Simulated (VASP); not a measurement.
# MgRh16 in VASP: further runs

Runs on MgRh16. Level: PBE+D3(BJ). Tasks: single point.

All numbers are computed with VASP 6.6.1; they aren't measurements. Logs are shortened: lines on timing, memory, paths and dates and some standing lists are left out, and cuts for length are marked.

### Step 1. The cell of the first run

The cell holds a slab with vacuum, 17 atoms: a = 7.600 Å, b = 5.374 Å, c = 17.031 Å, α = 90.00°, β = 90.00°, γ = 90.00°.

### Step 2. Single point, PBE+D3(BJ)

The input, INCAR:

```
SYSTEM = MgRh16
  PREC = Accurate
  ENCUT = 520
  EDIFF = 1E-6
  ISMEAR = -1
  SIGMA = 0.05
  LREAL = Auto
  LASPH = .TRUE.
  NELM = 100
  ALGO = Normal
  ISIF = 2
  LWAVE = .FALSE.
  LCHARG = .FALSE.
  GGA = PE
  IVDW = 12
  NBANDS = 135
  LUSENCCL = .FALSE.
```

The input, KPOINTS:

```
Automatic mesh
0
G
  2 3 1
  0 0 0
```

The input, POSCAR:

```
MgRh16
1.0
    7.6000000000      0.0000000000      0.0000000000
    0.0000000000      5.3740120000      0.0000000000
    0.0000000000      0.0000000000     17.0305090000
Rh Mg
16 1
Direct
    0.2500000000      0.2500000000      0.0587182098
    0.7500000000      0.2500000000      0.0587182098
    0.2500000000      0.7500000000      0.0587182098
    0.7500000000      0.7500000000      0.0587182098
   -0.0021696053     -0.0016146224      0.1275167994
    0.5021685526     -0.0016149945      0.1274883798
   -0.0026492105      0.4996373287      0.1292957832
    0.5026503947      0.4996373287      0.1293227936
    0.2499972368      0.2534328170      0.2122406911
    0.7499988158      0.2488334600      0.2132680239
    0.2499969737      0.7378176677      0.2101953617
    0.7500003947      0.7476955764      0.2174686617
    0.0163935526     -0.0071110746      0.2826223808
    0.4836096053     -0.0071093998      0.2826096977
    0.0022767105      0.4952772714      0.2863869189
    0.4977222368      0.4952785740      0.2864023031
    0.7499894737      1.0833917007      0.3668109391
```

Potentials or basis: VASP PAW PBE potentials, release 64 (Rh_pv, Mg).

Run with:

```sh
$ cat potpaw_PBE.64/Rh_pv/POTCAR potpaw_PBE.64/Mg/POTCAR > POTCAR
$ mpirun -np 1 vasp_std > vasp.out
```

OUTCAR:

```text
SYSTEM = MgRh16
   PREC = Accurate
   ENCUT = 520
   EDIFF = 1E-6
   ISMEAR = -1
   LREAL = Auto
   LASPH = .TRUE.
   NELM = 100
   ISIF = 2
   GGA = PE
   IVDW = 12
 IVDW          = 12

 ion  position               nearest neighbor table
   1  0.250  0.250  0.059-   9 2.61   6 2.62   5 2.62   7 2.63   8 2.63   3 2.69   3 2.69
   2  0.750  0.250  0.059-   6 2.60   5 2.60   7 2.60   8 2.60  10 2.63   4 2.69   4 2.69
   3  0.250  0.750  0.059-  11 2.58   6 2.61   5 2.61   7 2.63   8 2.63   1 2.69   1 2.69
   4  0.750  0.750  0.059-   6 2.59   5 2.59   7 2.61   8 2.61   2 2.69   2 2.69  12 2.70
   5  0.998  0.998  0.128-   4 2.59   2 2.60   3 2.61   1 2.62  13 2.65   7 2.68   7 2.69  10 2.74
                            11 2.76   9 2.76  12 2.78
   6  0.502  0.998  0.127-   4 2.59   2 2.60   3 2.61   1 2.62  14 2.65   8 2.68   8 2.69  10 2.74
                            11 2.76   9 2.76  12 2.78
   7  0.997  0.500  0.129-   2 2.60   4 2.61   1 2.63   3 2.63  15 2.68   5 2.68  11 2.69   5 2.69
                            10 2.72   9 2.73  12 2.75
   8  0.503  0.500  0.129-   2 2.60   4 2.61   1 2.63   3 2.63  16 2.68   6 2.68  11 2.69   6 2.69
                            10 2.72   9 2.73  12 2.75
   9  0.250  0.253  0.212-  14 2.56  13 2.56  11 2.60  15 2.61  16 2.61   1 2.61   8 2.73   7 2.73
                             5 2.76   6 2.76  11 2.77
  10  0.750  0.249  0.213-   2 2.63  15 2.64  16 2.64  12 2.68  12 2.69  14 2.72  13 2.72   8 2.72
                             7 2.72   5 2.74   6 2.74  17 2.76
  11  0.250  0.738  0.210-  14 2.56  13 2.56   3 2.58   9 2.60  15 2.63  16 2.63   8 2.69   7 2.69
                             5 2.76   6 2.76   9 2.77
  12  0.750  0.748  0.217-  15 2.63  16 2.63  14 2.66  13 2.66  10 2.68  10 2.69   4 2.70   8 2.75
                             7 2.75   5 2.78   6 2.78  17 3.12
  13  0.016  0.993  0.283-  17 2.53   9 2.56  11 2.56   5 2.65  12 2.66  15 2.68  15 2.70  10 2.72

  14  0.484  0.993  0.283-  17 2.53   9 2.56  11 2.56   6 2.65  12 2.66  16 2.68  16 2.70  10 2.72

  15  0.002  0.495  0.286-   9 2.61  12 2.63  11 2.63  10 2.64   7 2.68  13 2.68  13 2.70  17 3.23

  16  0.498  0.495  0.286-   9 2.61  12 2.63  11 2.63  10 2.64   8 2.68  14 2.68  14 2.70  17 3.23

  17  0.750  0.083  0.367-  14 2.53  13 2.53  10 2.76  12 3.12  16 3.23  15 3.23

  LATTYP: Found a simple orthorhombic cell.
 ALAT       =     5.3740120000
 B/A-ratio  =     1.4142134405
 C/A-ratio  =     3.1690493062

  Lattice vectors:

 A1 = (   0.0000000000,  -5.3740120000,   0.0000000000)
 A2 = (   7.6000000000,   0.0000000000,   0.0000000000)
 A3 = (   0.0000000000,   0.0000000000,  17.0305090000)

Analysis of symmetry for initial positions (statically):
=====================================================================
 Subroutine PRICEL returns:
 Original cell was already a primitive cell.

 Routine SETGRP: Setting up the symmetry group for a
 simple orthorhombic supercell.

 Subroutine GETGRP returns: Found  1 space group operations
 (whereof  1 operations were pure point group operations)
 out of a pool of  8 trial point group operations.

The static configuration has the point symmetry C_1 .

Analysis of symmetry for dynamics (positions and initial velocities):
=====================================================================
 Subroutine PRICEL returns:
 Original cell was already a primitive cell.

 Routine SETGRP: Setting up the symmetry group for a
 simple orthorhombic supercell.

 Subroutine GETGRP returns: Found  1 space group operations
 (whereof  1 operations were pure point group operations)
 out of a pool of  8 trial point group operations.

The dynamic configuration has the point symmetry C_1 .

 Subroutine INISYM returns: Found  1 space group operations
 (whereof  1 operations are pure point group operations),
 and found     1 'primitive' translations

----------------------------------------------------------------------------------------

                                     Primitive cell

  volume of cell :     695.5684

  direct lattice vectors                    reciprocal lattice vectors
     7.600000000  0.000000000  0.000000000     0.131578947  0.000000000  0.000000000
     0.000000000  5.374012000  0.000000000     0.000000000  0.186080716  0.000000000
     0.000000000  0.000000000 17.030509000     0.000000000  0.000000000  0.058718151

  length of vectors
     7.600000000  5.374012000 17.030509000     0.131578947  0.186080716  0.058718151

  position of ions in fractional coordinates (direct lattice)
     0.250000000  0.250000000  0.058718210
     0.750000000  0.250000000  0.058718210
     0.250000000  0.750000000  0.058718210
     0.750000000  0.750000000  0.058718210
     0.997830395  0.998385378  0.127516799
     0.502168553  0.998385005  0.127488380
[... 9 lines left out ...]
     0.497722237  0.495278574  0.286402303
     0.749989474  0.083391701  0.366810939

  ion indices of the primitive-cell ions
   primitive index   ion index
                 1           1
                 2           2
                 3           3
                 4           4
                 5           5
                 6           6
[... 9 lines left out ...]
                16          16
                17          17

----------------------------------------------------------------------------------------

 KPOINTS: Automatic mesh

Automatic generation of k-mesh.
 Grid dimensions read from file:
 generate k-points for:    2    3    1

 Generating k-lattice:

  Cartesian coordinates                     Fractional coordinates (reciprocal lattice)
     0.065789474  0.000000000  0.000000000     0.500000000  0.000000000  0.000000000
     0.000000000  0.062026905  0.000000000     0.000000000  0.333333333  0.000000000
     0.000000000  0.000000000  0.058718151     0.000000000  0.000000000  1.000000000

  Length of vectors
     0.065789474  0.062026905  0.058718151

  Shift w.r.t. Gamma in fractional coordinates (k-lattice)
     0.000000000  0.000000000  0.000000000

 Subroutine IBZKPT returns following result:
 ===========================================

 Found      4 irreducible k-points:

 Following reciprocal coordinates:
            Coordinates               Weight
  0.000000  0.000000  0.000000      1.000000
  0.500000  0.000000  0.000000      1.000000
  0.000000  0.333333  0.000000      2.000000
  0.500000  0.333333  0.000000      2.000000
   k-points           NKPTS =      4   k-points in BZ     NKDIM =      4   number of bands    NBANDS=    135
   number of dos      NEDOS =    301   number of ions     NIONS =     17
   total plane-waves  NPLWV = 307200
   dimension x,y,z NGX =    60 NGY =   40 NGZ =  128
   dimension x,y,z NGXF=   120 NGYF=   80 NGZF=  256
   ions per type =              16   1
   NGX,Y,Z   is equivalent  to a cutoff of  13.12, 12.37, 12.49 a.u.
   NGXF,Y,Z  is equivalent  to a cutoff of  26.25, 24.75, 24.99 a.u.
 SYSTEM =  MgRh16
   PREC   = accura    normal or accurate (medium, high low for compatibility)
   ISTART =      0    job   : 0-new  1-cont  2-samecut
   ICHARG =      2    charge: 1-file 2-atom 10-const
   ISPIN  =      1    spin polarized calculation?
   LNONCOLLINEAR =      F non collinear calculations
   LSORBIT =      F    spin-orbit coupling
   LASPH  =      T    aspherical Exc in radial PAW
   ENCUT  =  520.0 eV  38.22 Ry    6.18 a.u.  14.13  9.99 31.67*2*pi/ulx,y,z
   NELM   =    100;   NELMIN=  2; NELMDL= -5     # of ELM steps
   EDIFF  = 0.1E-05   stopping-criterion for ELM
   LREAL  =      T    real-space projection
   EDIFFG = 0.1E-04   stopping-criterion for IOM
   NSW    =      0    number of steps for IOM
   IBRION =     -1    ionic relax: 0-MD 1-quasi-New 2-CG
   NFREE  =      0    steps in history (QN), initial steepest desc. (CG)
   ISIF   =      2    stress and relaxation
   ISYM   =      2    0-nonsym 1-usesym 2-fastsym
   POTIM  = 0.5000    time-step for ionic-motion
   TEBEG  =    0.0;   TEEND  =   0.0 temperature during run
   PSTRESS=    0.0 pullay stress
   NELECT =     242.0000    total number of electrons
   NUPDOWN=      -1.0000    fix difference up-down
   EMIN   =  10.00;   EMAX   =-10.00  energy-range for DOS
   EFERMI =   0.00;   METHOD = LEGACY
   ISMEAR =    -1;   SIGMA  =   0.05  broadening in eV -4-tet -1-fermi 0-gaus
   EFERMI_NEDOS =   21; number of points for ismear=-14 and -15
   IALGO  =     38    algorithm
   IMIX   =      4    mixing-type and parameters
     AMIX     =   0.40;   BMIX     =  1.00
     AMIX_MAG =   1.60;   BMIX_MAG =  1.00
  volume/ion in A,a.u.               =      40.92       276.11
  Fermi-wavevector in a.u.,A,eV,Ry     =   1.151419  2.175866 18.038133  1.325765
  Thomas-Fermi vector in A             =   2.288077
   LORBIT       =      0    0 simple, 1 ext, 2 COOP (PROOUT), +10 PAW based schemes
   GGA     = PE    functional components
   LHFCALC =     F    Hartree Fock is set to
   AEXX    =    0.0000 exact exchange contribution
   IVDW    =    12    specifies the selected vdW correction
   LEPSILON=     F    determine dielectric tensor
   LRPA    =     F    only Hartree local field effects (RPA)
 non-spin polarized calculation
  energy-cutoff  :      520.00
  volume of cell :      695.57
 maximum number of plane-waves:     18768
 NGX is ok and might be reduce to    60

 number of electron     242.0000018 magnetization

 Free energy of the ion-electron system (eV)
  ---------------------------------------------------
  ext. energy  EPLUGINS =         0.00000000
  ---------------------------------------------------
  free energy    TOTEN  =      -105.94220195 eV

  energy without entropy =     -105.60083403  energy(sigma->0) =     -105.77151799

 E-fermi :   1.0514     XC(G=0):  -5.8797

 val. band max:        1.0451151263   @ k =   0.5000   0.0000   0.0000
 cond. band min:       1.0533529244   @ k =   0.5000   0.0000   0.0000
 fundamental gap:      0.0082377981
 Fermi energy:         1.0514167775

 k-point     1 :       0.0000    0.0000    0.0000
  band No.  band energies     occupation
      1     -45.9707      2.00000
      2     -45.9073      2.00000
      3     -45.8667      2.00000
      4     -45.8501      2.00000
      5     -45.7965      2.00000
      6     -45.7847      2.00000
[... 125 lines left out ...]
    132       1.8009      0.00000
    133       1.9114      0.00000

 k-point     2 :       0.5000    0.0000    0.0000
  band No.  band energies     occupation
      1     -45.9627      2.00000
      2     -45.8796      2.00000
      3     -45.8697      2.00000
      4     -45.8522      2.00000
      5     -45.7999      2.00000
      6     -45.7854      2.00000
[... 125 lines left out ...]
    132       1.8285      0.00000
    133       1.8334      0.00000

 k-point     3 :       0.0000    0.3333    0.0000
  band No.  band energies     occupation
      1     -45.8833      2.00000
      2     -45.8348      2.00000
      3     -45.8220      2.00000
      4     -45.7868      2.00000
      5     -45.7578      2.00000
      6     -45.7120      2.00000
[... 125 lines left out ...]
    132       1.7445      0.00000
    133       1.8956      0.00000

 k-point     4 :       0.5000    0.3333    0.0000
  band No.  band energies     occupation
      1     -45.8816      2.00000
      2     -45.8345      2.00000
      3     -45.8181      2.00000
      4     -45.7889      2.00000
      5     -45.7578      2.00000
      6     -45.7137      2.00000
[... 125 lines left out ...]
    132       1.4634      0.00053
    133       1.5521      0.00009
 [bands above 133 left out]

------------------------ aborting loop because EDIFF is reached ----------------------------------------

 Edisp (eV)   -6.56432

 E8    (eV) :    -3.0944

  FORCE on cell =-STRESS in cart. coord.  units (eV):
  Direction    XX          YY          ZZ          XY          YZ          ZX
  --------------------------------------------------------------------------------------
  -------------------------------------------------------------------------------------
  Total      -7.90807    -9.74345    -0.00760     0.00043     0.94626     0.00048
  in kB     -18.21551   -22.44313    -0.01751     0.00099     2.17963     0.00110
  external pressure =      -13.56 kB  Pullay stress =        0.00 kB

 VOLUME and BASIS-vectors are now :
 -----------------------------------------------------------------------------
  energy-cutoff  :      520.00
  volume of cell :      695.57
      direct lattice vectors                 reciprocal lattice vectors
     7.600000000  0.000000000  0.000000000     0.131578947  0.000000000  0.000000000
     0.000000000  5.374012000  0.000000000     0.000000000  0.186080716  0.000000000
     0.000000000  0.000000000 17.030509000     0.000000000  0.000000000  0.058718151

 POSITION                                       TOTAL-FORCE (eV/Angst)
 -----------------------------------------------------------------------------------
      1.90000      1.34350      1.00000        -0.000053     -0.090503      0.033518
      5.70000      1.34350      1.00000         0.000007     -0.015348     -0.109353
      1.90000      4.03051      1.00000        -0.000126      0.020667     -0.220943
      5.70000      4.03051      1.00000         0.000059     -0.052440      0.223152
      7.58351      5.36533      2.17168        -0.007416     -0.003457     -0.002238
      3.81648      5.36533      2.17119         0.007256     -0.003295     -0.001758
[... 9 lines left out ...]
      3.78269      2.66163      4.87758        -0.005769     -0.014138      0.010986
      5.69992      0.44815      6.24698         0.000049      0.243403     -0.028628
 -----------------------------------------------------------------------------------
    total drift:                                0.000184      0.000297      0.007705

  FREE ENERGIE OF THE ION-ELECTRON SYSTEM (eV)
  ---------------------------------------------------
  free  energy   TOTEN  =      -112.5065240472 eV

  energy  without entropy=     -112.1651561318  energy(sigma->0) =     -112.33584009
```

Run time: 2 min. Hardware: 1 × NVIDIA H100 80GB with 1 thread of AMD EPYC 7R13 (Zen 3), shared host; peak memory 1.7 GiB.

Results:

```
Free energy                : -112.5065 eV
Largest force              : 0.245 eV/Å
Band gap on the k mesh     : zero (bands 121 and 122 overlap by 0.33 eV)
Dispersion energy per atom : -0.386 eV
```

Forces on the atoms (eV/Å):
```
Rh   0.000 -0.091  0.034
Rh   0.000 -0.015 -0.109
Rh   0.000  0.021 -0.221
Rh   0.000 -0.052  0.223
Rh  -0.007 -0.003 -0.002
Rh   0.007 -0.003 -0.002
Rh  -0.016 -0.004 -0.004
Rh   0.016 -0.004 -0.004
Rh   0.000 -0.041 -0.006
Rh   0.000 -0.009 -0.020
Rh   0.000  0.013 -0.007
Rh   0.000  0.007  0.037
Rh  -0.025 -0.016  0.044
Rh   0.025 -0.016  0.043
Rh   0.006 -0.014  0.012
Rh  -0.006 -0.014  0.011
Mg   0.000  0.243 -0.029
```

Caveat: the k points lie up to 0.41 Å⁻¹ apart; there is no dipole correction, which matters where the two faces differ.

### Step 3. Single point, PBE+D3(BJ)

The input, INCAR:

```
PREC = Accurate
ENCUT = 520
EDIFF = 1E-6
ISMEAR = -1
SIGMA = 0.05
LREAL = Auto
LASPH = True
NELM = 80
ALGO = Normal
ISIF = 2
LWAVE = False
LCHARG = False
GGA = PE
IVDW = 12
NBANDS = 135
LUSENCCL = False
```

The input, KPOINTS:

```
regular mesh
0
Gamma
  2 3 1
```

The input, POSCAR:

```
MgRh16
1.0
    7.6000000000      0.0000000000      0.0000000000
    0.0000000000      5.3740120000      0.0000000000
    0.0000000000      0.0000000000     17.0305090000
Rh Mg
16 1
Direct
    0.2500000000      0.2500000000      0.0587182098
    0.7500000000      0.2500000000      0.0587182098
    0.2500000000      0.7500000000      0.0587182098
    0.7500000000      0.7500000000      0.0587182098
   -0.0008265789     -0.0026622568      0.1279465576
    0.5008261842     -0.0026628150      0.1278983500
   -0.0010226316      0.4995174927      0.1290377757
    0.5010231579      0.4995150737      0.1290858658
    0.2499975000      0.2490327524      0.2144650521
    0.7499975000      0.2474322722      0.2106248850
    0.2499980263      0.7391194884      0.2104435047
    0.7500010526      0.7462642435      0.2171581601
    0.0101814474     -0.0099558765      0.2836702649
    0.4898207895     -0.0099491776      0.2836490677
    0.0007125000      0.4944231609      0.2862833401
    0.4992884211      0.4944276269      0.2863071209
    0.7499918421      1.1667409749      0.3659423215
```

Potentials or basis: VASP PAW PBE potentials, release 64 (Rh_pv, Mg).

Run with:

```sh
$ cat potpaw_PBE.64/Rh_pv/POTCAR potpaw_PBE.64/Mg/POTCAR > POTCAR
$ mpirun -np 1 vasp_std > vasp.out
```

It took 2 min on 1 × NVIDIA H100 80GB with 1 thread of AMD EPYC 7R13 (Zen 3), shared host; peak memory 1.7 GiB.

Results (log left out):

| Item | Value |
| --- | --- |
| Free energy | -112.6364 eV |
| Largest force | 0.298 eV/Å |
| Band gap on the k mesh | zero (bands 121 and 122 overlap by 0.34 eV) |
| Dispersion energy per atom | -0.386 eV |

Forces in eV/Å, atoms in the order of the input:
```
Rh   0.000 -0.086  0.183
Rh   0.000 -0.032 -0.263
Rh   0.000 -0.023 -0.265
Rh   0.000 -0.065  0.291
Rh   0.000 -0.003  0.003
Rh  -0.001 -0.003  0.004
Rh  -0.003 -0.004 -0.003
Rh   0.002 -0.004 -0.003
Rh   0.000 -0.027  0.006
Rh   0.000 -0.008 -0.022
Rh   0.000  0.019  0.010
Rh   0.000  0.007  0.012
Rh  -0.034 -0.006  0.033
Rh   0.034 -0.006  0.032
Rh   0.003 -0.005  0.005
Rh  -0.002 -0.005  0.005
Mg   0.000  0.251 -0.028
```

Levels at points of the mesh, in eV from the Fermi level:
| k point | band 118 | band 119 | band 120 | band 121 | band 122 | band 123 | band 124 | band 125 |
| --- | --- | --- | --- | --- | --- | --- | --- | --- |
| (0.00, 0.00, 0.00) | 0.23 | 0.24 | 0.25 | 0.26 | 0.27 | 0.30 | 0.41 | 0.51 |
| (0.50, 0.00, 0.00) | -0.19 | -0.17 | -0.02 | 0.00 | 0.01 | 0.08 | 0.09 | 0.43 |

Caveat: the k points lie up to 0.41 Å⁻¹ apart; there is no dipole correction, which matters where the two faces differ.
